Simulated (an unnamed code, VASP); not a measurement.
**Two plane-wave programs on TiO2**

POSCAR

```
TiO2
1.0
    4.5846750867      0.0000000000      0.0000000000
    0.0000000000      4.5846750867      0.0000000000
    0.0000000000      0.0000000000      2.9519183870
Ti O
2 4
Direct
    0.0000000000      0.0000000000      0.0000000000
    0.5000000000      0.5000000000      0.5000000000
    0.3042881723      0.3042881723      0.0000000000
    0.6957118277      0.6957118277      0.0000000000
    0.1957118277      0.8042881723      0.5000000000
    0.8042881723      0.1957118277      0.5000000000
```

Contents of INCAR.step1:

```
ALGO = Normal
EDIFF = 1E-5
ENCUT = 660
GGA = PE
GGA_COMPAT = F
ISMEAR = 0
LASPH = T
LCHARG = F
LREAL = F
LWAVE = T
NBANDS = 33
NELM = 120
PREC = Accurate
SIGMA = 0.02
```

File INCAR.step2:

```
ALGO = Normal
BPARAM = 11.95
CPARAM = 0.0093
EDIFF = 1E-6
ENCUT = 660
GGA_COMPAT = F
ISIF = 2
ISMEAR = 0
ISTART = 1
IVDW_NL = 2
LASPH = T
LCHARG = F
LMIXTAU = T
LREAL = F
LUSE_VDW = T
LWAVE = F
METAGGA = R2SCAN
NBANDS = 33
NELM = 120
PREC = Accurate
SIGMA = 0.02
```

KPOINTS

```
k-points
0
Gamma
  6 6 10
```

Input for the unnamed code:

```yaml
crystal:
  lattice:
    - [4.5846750867, 0.0, 0.0]
    - [0.0, 4.5846750867, 0.0]
    - [0.0, 0.0, 2.951918387]
  atoms:
    - { symbol: Ti, position: [0.0, 0.0, 0.0] }
    - { symbol: Ti, position: [0.5, 0.5, 0.5] }
    - { symbol: O, position: [0.3042881723, 0.3042881723, 0.0] }
    - { symbol: O, position: [0.6957118277, 0.6957118277, 0.0] }
    - { symbol: O, position: [0.1957118277, 0.8042881723, 0.5] }
    - { symbol: O, position: [0.8042881723, 0.1957118277, 0.5] }
basis:
  ecutwfc: 500
kpoints:
  mp_grid: { grid: [6, 6, 10] }
  band_path:
    path:
      - [[0.0, 0.0, 0.0], [0.0, 0.5, 0.0], [0.5, 0.5, 0.0], [0.0, 0.0, 0.0], [0.0, 0.0, 0.5], [0.0, 0.5, 0.5], [0.5, 0.5, 0.5], [0.0, 0.0, 0.5]]
      - [[0.0, 0.5, 0.0], [0.0, 0.5, 0.5]]
      - [[0.5, 0.5, 0.0], [0.5, 0.5, 0.5]]
    npoints: 10
hamiltonian:
  xc: r2scan
  dispersion: rvv10
  pseudopotentials: { kind: paw, paw: { folder: soft_1 } }
scf:
  occupations: { method: gaussian, width: 0.02 }
  n_extra_bands: 9
output:
  forces: true
  stress: true
  eigenvalues: true
```

Alike in both runs: task single point; functional r2SCAN; dispersion rVV10; k mesh 6 × 6 × 10; occupations gaussian, width 0.02 eV; no spin polarisation.

```csv
,VASP,unnamed code
version,VASP 6.6.1,unnamed code
potentials or method,"VASP PAW PBE potentials, release 64 (Ti_sv, O)","scalar-relativistic, plane waves, PAW"
plane-wave cutoff (eV),660,500
valence electrons in the cell,48,48
```

```csv
,VASP,unnamed code,unnamed code less VASP
gap on the k mesh at the Fermi level (eV),2.23,2.22,-0.004
least direct gap on the mesh (eV),2.23,2.22,-0.004
pressure (GPa),0.9,0.0,-0.91
"traceless stress, the component that is largest in VASP (GPa)",0.42,0.00,-0.422
rms of the force components (eV/Å),0.011,0.001,-0.0107
```

VASP's potentials were made for PBE, not for r2SCAN. Atom by atom the forces differ by 0.012 eV/Å (rms over components).

Time and hardware:

- unnamed code: 14 s of wall time on 2 threads of an Intel Xeon Platinum 8488C (Sapphire Rapids), started by `dft run input.yaml --threads 2 --pin off --max-ram 5120MiB --backend cpu --events-out ev --progress --plain --runs-dir out`.

Each time is that of a single run on a shared host, so it is rough. A time includes anything else that the run computed. The unnamed code was a development build.
